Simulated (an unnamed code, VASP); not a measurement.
BeAl: VASP beside the unnamed code

```
Be Al
1.0
     3.80640    0.00000    0.00000
    -1.90320    3.29644    0.00000
     0.00000    0.00000    4.23333
Be Al
2 2
Cartesian
  0.0000 0.0000 0.0000
  0.0000 0.0000 2.1167
  0.0000 2.1976 1.0583
  1.9032 1.0988 3.1750
```

Change from the starting cell: species swapped into the CrTe type (P6_3/mmc, No. 194).

Alike in both runs: functional PBE; k mesh 6 × 6 × 4; occupations gaussian, width 0.1 eV; no spin polarisation.

The unnamed code relaxed the structure, and its values are those at the end. VASP's run is a single point on that final structure, the one shown.

|  | VASP | unnamed code |
| --- | --- | --- |
| version | VASP 6.6.1 | unnamed code |
| potentials or method | VASP PAW PBE potentials, release 64 (Be, Al) | scalar-relativistic, plane waves, PAW |
| plane-wave cutoff (eV) | 520 | 420 |
| valence electrons in the cell | 10 | 10 |

|  | VASP | unnamed code | unnamed code less VASP |
| --- | --- | --- | --- |
| gap on the k mesh at the Fermi level (eV) | none | none | - |
| pressure (GPa) | 0.0 | 0.0 | -0.02 |

A gap of «none» marks a metal or a gap that the smearing closes.

The k mesh is coarse, so the values compare programs but aren't converged.

How long it took:

|  | VASP | unnamed code |
| --- | --- | --- |
| wall time | not given | 11 s |
| run on | 1 core | 1 thread |
| processor | Intel Xeon Platinum 8559C (Emerald Rapids) | Arm Neoverse V1 |
| launch command | `mpirun -np 1 vasp_std > vasp.out` | `dft run input.yaml --threads 1 --pin off --max-ram 2560MiB --backend cpu --events-out ev --progress --plain --runs-dir out` |

Each time is that of a single run on a host shared with other jobs, which can slow it. The unnamed code's time covers its whole relaxation, of 12 steps. The unnamed code was a development build. These times show the scale of the cost.
